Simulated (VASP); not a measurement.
# Ni (Fm-3m) in VASP: single point with PBE

Aim: the single point of Ni with PBE.

Everything below comes from runs of VASP 6.6.1. Logs are shortened: lines on timing, memory, paths and dates and some standing lists are left out, and cuts for length are marked.

## (1) The cell of the first run

The structure is cubic, space group Fm-3m (No. 225). Conventional cell: a = 3.517 Å, b = 3.517 Å, c = 3.517 Å, α = 90.00°, β = 90.00°, γ = 90.00°. Within 3.3 Å of Ni (site symmetry m-3m) lie 12 Ni at 2.49 Å.

## (2) Single point, PBE, collinear spin, ferromagnetic start

INCAR reads:

```
PREC = Accurate ; ENCUT = 600
EDIFF = 1E-6 ; ISMEAR = 0
SIGMA = 0.1 ; LREAL = False
LASPH = True ; NELM = 200
ALGO = Normal ; ISIF = 2
LWAVE = False ; LCHARG = False
ISPIN = 2 ; MAGMOM = 2
LORBIT = 11 ; LMAXMIX = 4
GGA = PE ; NBANDS = 15
GGA_COMPAT = False
```

KPOINTS reads:

```
regular mesh
0
Gamma
  6 6 6
```

POSCAR reads:

```
Ni
1.0
    0.0000000000      1.7585000000      1.7585000000
    1.7585000000      0.0000000000      1.7585000000
    1.7585000000      1.7585000000      0.0000000000
Ni
1
Direct
    0.0000000000      0.0000000000      0.0000000000
```

Potentials or basis: VASP PAW PBE potentials, release 64 (Ni).

Command:

```sh
cat potpaw_PBE.64/Ni/POTCAR > POTCAR
mpirun -np 1 vasp_std > vasp.out
```

OUTCAR:

```text
PREC = Accurate
   ENCUT = 600
   EDIFF = 1E-6
   ISMEAR = 0
   LREAL = False
   LASPH = True
   NELM = 200
   ISIF = 2
   ISPIN = 2
   LORBIT = 11
   GGA = PE

 ion  position               nearest neighbor table
   1  0.000  0.000  0.000-

  LATTYP: Found a face centered cubic cell.
 ALAT       =     3.5170000000

  Lattice vectors:

 A1 = (   0.0000000000,   1.7585000000,   1.7585000000)
 A2 = (   1.7585000000,   0.0000000000,   1.7585000000)
 A3 = (   1.7585000000,   1.7585000000,   0.0000000000)

Analysis of symmetry for initial positions (statically):
=====================================================================
 Subroutine PRICEL returns:
 Original cell was already a primitive cell.

 Routine SETGRP: Setting up the symmetry group for a
 face centered cubic supercell.

 Subroutine GETGRP returns: Found 48 space group operations
 (whereof 48 operations were pure point group operations)
 out of a pool of 48 trial point group operations.

The static configuration has the point symmetry O_h .

Analysis of symmetry for dynamics (positions and initial velocities):
=====================================================================
 Subroutine PRICEL returns:
 Original cell was already a primitive cell.

 Routine SETGRP: Setting up the symmetry group for a
 face centered cubic supercell.

 Subroutine GETGRP returns: Found 48 space group operations
 (whereof 48 operations were pure point group operations)
 out of a pool of 48 trial point group operations.

The dynamic configuration has the point symmetry O_h .

Analysis of structural, dynamic, and magnetic symmetry:
=====================================================================
 Subroutine PRICEL returns:
 Original cell was already a primitive cell.

 Routine SETGRP: Setting up the symmetry group for a
 face centered cubic supercell.

 Subroutine GETGRP returns: Found 48 space group operations
 (whereof 48 operations were pure point group operations)
 out of a pool of 48 trial point group operations.

The overall configuration has the point symmetry O_h .

 Subroutine INISYM returns: Found 48 space group operations
 (whereof 48 operations are pure point group operations),
 and found     1 'primitive' translations

----------------------------------------------------------------------------------------

                                     Primitive cell

  volume of cell :      10.8757

  direct lattice vectors                    reciprocal lattice vectors
     0.000000000  1.758500000  1.758500000    -0.284333239  0.284333239  0.284333239
     1.758500000  0.000000000  1.758500000     0.284333239 -0.284333239  0.284333239
     1.758500000  1.758500000  0.000000000     0.284333239  0.284333239 -0.284333239

  length of vectors
     2.486894549  2.486894549  2.486894549     0.492479615  0.492479615  0.492479615

  position of ions in fractional coordinates (direct lattice)
     0.000000000  0.000000000  0.000000000

  ion indices of the primitive-cell ions
   primitive index   ion index
                 1           1

----------------------------------------------------------------------------------------

 KPOINTS: regular mesh

Automatic generation of k-mesh.
 Grid dimensions read from file:
 generate k-points for:    6    6    6

 Generating k-lattice:

  Cartesian coordinates                     Fractional coordinates (reciprocal lattice)
    -0.047388873  0.047388873  0.047388873     0.166666667  0.000000000  0.000000000
     0.047388873 -0.047388873  0.047388873     0.000000000  0.166666667  0.000000000
     0.047388873  0.047388873 -0.047388873     0.000000000  0.000000000  0.166666667

  Length of vectors
     0.082079936  0.082079936  0.082079936

  Shift w.r.t. Gamma in fractional coordinates (k-lattice)
     0.000000000  0.000000000  0.000000000

 Subroutine IBZKPT returns following result:
 ===========================================

 Found     16 irreducible k-points:

 Following reciprocal coordinates:
            Coordinates               Weight
  0.000000  0.000000  0.000000      1.000000
  0.166667  0.000000  0.000000      8.000000
  0.333333  0.000000  0.000000      8.000000
  0.500000  0.000000  0.000000      4.000000
  0.166667  0.166667  0.000000      6.000000
  0.333333  0.166667  0.000000     24.000000
[... 8 lines left out ...]
 -0.333333  0.333333  0.166667     24.000000
 -0.333333  0.500000  0.166667     12.000000
   k-points           NKPTS =     16   k-points in BZ     NKDIM =     16   number of bands    NBANDS=     15
   number of dos      NEDOS =    301   number of ions     NIONS =      1
   total plane-waves  NPLWV =   8000
   dimension x,y,z NGX =    20 NGY =   20 NGZ =   20
   dimension x,y,z NGXF=    40 NGYF=   40 NGZF=   40
   ions per type =               1
   NGX,Y,Z   is equivalent  to a cutoff of  13.37, 13.37, 13.37 a.u.
   NGXF,Y,Z  is equivalent  to a cutoff of  26.74, 26.74, 26.74 a.u.
 SYSTEM =  unknown system
   PREC   = accura    normal or accurate (medium, high low for compatibility)
   ISTART =      0    job   : 0-new  1-cont  2-samecut
   ICHARG =      2    charge: 1-file 2-atom 10-const
   ISPIN  =      2    spin polarized calculation?
   LNONCOLLINEAR =      F non collinear calculations
   LSORBIT =      F    spin-orbit coupling
   LASPH  =      T    aspherical Exc in radial PAW
   ENCUT  =  600.0 eV  44.10 Ry    6.64 a.u.   4.97  4.97  4.97*2*pi/ulx,y,z
   NELM   =    200;   NELMIN=  2; NELMDL= -5     # of ELM steps
   EDIFF  = 0.1E-05   stopping-criterion for ELM
   LREAL  =      F    real-space projection
   EDIFFG = 0.1E-04   stopping-criterion for IOM
   NSW    =      0    number of steps for IOM
   IBRION =     -1    ionic relax: 0-MD 1-quasi-New 2-CG
   NFREE  =      0    steps in history (QN), initial steepest desc. (CG)
   ISIF   =      2    stress and relaxation
   ISYM   =      2    0-nonsym 1-usesym 2-fastsym
   POTIM  = 0.5000    time-step for ionic-motion
   TEBEG  =    0.0;   TEEND  =   0.0 temperature during run
   PSTRESS=    0.0 pullay stress
   NELECT =      10.0000    total number of electrons
   NUPDOWN=      -1.0000    fix difference up-down
   EMIN   =  10.00;   EMAX   =-10.00  energy-range for DOS
   EFERMI =   0.00;   METHOD = LEGACY
   ISMEAR =     0;   SIGMA  =   0.10  broadening in eV -4-tet -1-fermi 0-gaus
   EFERMI_NEDOS =   21; number of points for ismear=-14 and -15
   IALGO  =     38    algorithm
   IMIX   =      4    mixing-type and parameters
     AMIX     =   0.40;   BMIX     =  1.00
     AMIX_MAG =   1.60;   BMIX_MAG =  1.00
  volume/ion in A,a.u.               =      10.88        73.39
  Fermi-wavevector in a.u.,A,eV,Ry     =   1.591924  3.008301 34.480204  2.534224
  Thomas-Fermi vector in A             =   2.690389
   LORBIT       =     11    0 simple, 1 ext, 2 COOP (PROOUT), +10 PAW based schemes
   GGA     = PE    functional components
   LHFCALC =     F    Hartree Fock is set to
   AEXX    =    0.0000 exact exchange contribution
   IVDW    =     0    specifies the selected vdW correction
   LEPSILON=     F    determine dielectric tensor
   LRPA    =     F    only Hartree local field effects (RPA)
 spin polarized calculation
 Gauss-broadening in eV      SIGMA  =   0.10
  energy-cutoff  :      600.00
  volume of cell :       10.88
 maximum number of plane-waves:       375
   NGX =  9   NGY =  9   NGZ =  9

 number of electron      10.0000009 magnetization       0.6362687

 Free energy of the ion-electron system (eV)
  ---------------------------------------------------
  ext. energy  EPLUGINS =         0.00000000
  ---------------------------------------------------
  free energy    TOTEN  =        -5.49726385 eV

  energy without entropy =       -5.48969777  energy(sigma->0) =       -5.49348081

 E-fermi :   9.2320     XC(G=0): -13.2623

 val. band max:        9.1234032218   @ k =   0.3333   0.0000   0.0000
 cond. band min:       9.2395213025   @ k =   0.3333   0.1667   0.0000
 fundamental gap:      0.1161180807
 Fermi energy:         9.2320125682

 spin component 1

 k-point     1 :       0.0000    0.0000    0.0000
  band No.  band energies     occupation
      1       0.3773      1.00000
      2       6.9123      1.00000
      3       6.9123      1.00000
      4       6.9123      1.00000
      5       8.0437      1.00000
      6       8.0437      1.00000
      7      33.1284      0.00000
      8      36.9732      0.00000
      9      36.9732      0.00000
     10      36.9732      0.00000
     11      39.9129      0.00000
     12      39.9129      0.00000
     13      39.9129      0.00000
     14      42.8961      0.00000
     15      49.1791      0.00000
[... 253 lines left out ...]
 k-point    16 :      -0.3333    0.5000    0.1667
  band No.  band energies     occupation
      1       5.2939      1.00000
      2       5.6529      1.00000
      3       7.1641      1.00000
      4       8.2252      1.00000
      5       8.8669      1.00000
      6      14.7505      0.00000
      7      18.9746      0.00000
      8      19.7434      0.00000
      9      21.3983      0.00000
     10      35.2002      0.00000
     11      38.5800      0.00000
     12      45.2018      0.00000
     13      50.6086      0.00000
     14      55.6842      0.00000
     15      57.5444      0.00000
 Fermi energy:         9.2320125682

 spin component 2

 k-point     1 :       0.0000    0.0000    0.0000
  band No.  band energies     occupation
      1       0.3219      1.00000
      2       7.6553      1.00000
      3       7.6553      1.00000
      4       7.6553      1.00000
      5       8.6967      1.00000
      6       8.6967      1.00000
      7      32.9379      0.00000
      8      36.9466      0.00000
      9      36.9466      0.00000
     10      36.9466      0.00000
     11      39.9887      0.00000
     12      39.9887      0.00000
     13      39.9887      0.00000
     14      42.7327      0.00000
     15      49.3563      0.00000
[... 253 lines left out ...]
 k-point    16 :      -0.3333    0.5000    0.1667
  band No.  band energies     occupation
      1       5.7044      1.00000
      2       6.2507      1.00000
      3       7.7791      1.00000
      4       8.8674      1.00000
      5       9.7216      0.00000
      6      14.9131      0.00000
      7      19.1783      0.00000
      8      19.8675      0.00000
      9      21.4847      0.00000
     10      35.2078      0.00000
     11      38.6752      0.00000
     12      45.1427      0.00000
     13      50.8345      0.00000
     14      57.1596      0.00000
     15      57.4814      0.00000

------------------------ aborting loop because EDIFF is reached ----------------------------------------

  FORCE on cell =-STRESS in cart. coord.  units (eV):
  Direction    XX          YY          ZZ          XY          YZ          ZX
  --------------------------------------------------------------------------------------
  -------------------------------------------------------------------------------------
  Total       -0.0455945     -0.0455945     -0.0455945      0.0000000      0.0000000      0.0000000
  in kB       -6.7168553     -6.7168553     -6.7168553      0.0000000      0.0000000      0.0000000
  external PRESSURE =      -6.7168553 kB  Pullay stress =       0.0000000 kB

 VOLUME and BASIS-vectors are now :
 -----------------------------------------------------------------------------
  energy-cutoff  :      600.00
  volume of cell :       10.88
      direct lattice vectors                 reciprocal lattice vectors
     0.000000000  1.758500000  1.758500000    -0.284333239  0.284333239  0.284333239
     1.758500000  0.000000000  1.758500000     0.284333239 -0.284333239  0.284333239
     1.758500000  1.758500000  0.000000000     0.284333239  0.284333239 -0.284333239

 POSITION                                       TOTAL-FORCE (eV/Angst)
 -----------------------------------------------------------------------------------
      0.00000      0.00000      0.00000         0.000000      0.000000      0.000000
 -----------------------------------------------------------------------------------
    total drift:                                0.000000      0.000000      0.000000

  FREE ENERGIE OF THE ION-ELECTRON SYSTEM (eV)
  ---------------------------------------------------
  free  energy   TOTEN  =        -5.4972638484 eV

  energy  without entropy=       -5.4896977719  energy(sigma->0) =       -5.49348081

 total charge

# of ion       s       p       d       tot
------------------------------------------
    1        0.497   0.506   8.304   9.307

 magnetization (x)

# of ion       s       p       d       tot
------------------------------------------
    1       -0.010  -0.030   0.694   0.653
```

It took 11 s on 1 thread of Intel Xeon 8481C, shared host; peak memory 0.13 GiB.

What came out:

| Item | Value |
| --- | --- |
| Free energy | -5.4973 eV |
| Pressure | -0.7 GPa |
| Net moment | 0.64 μB per cell |
| Site moments | Ni +0.65 μB |
| Valence electrons inside the program's atomic spheres | Ni 9.31 |

Caveat: the k points lie up to 0.52 Å⁻¹ apart.
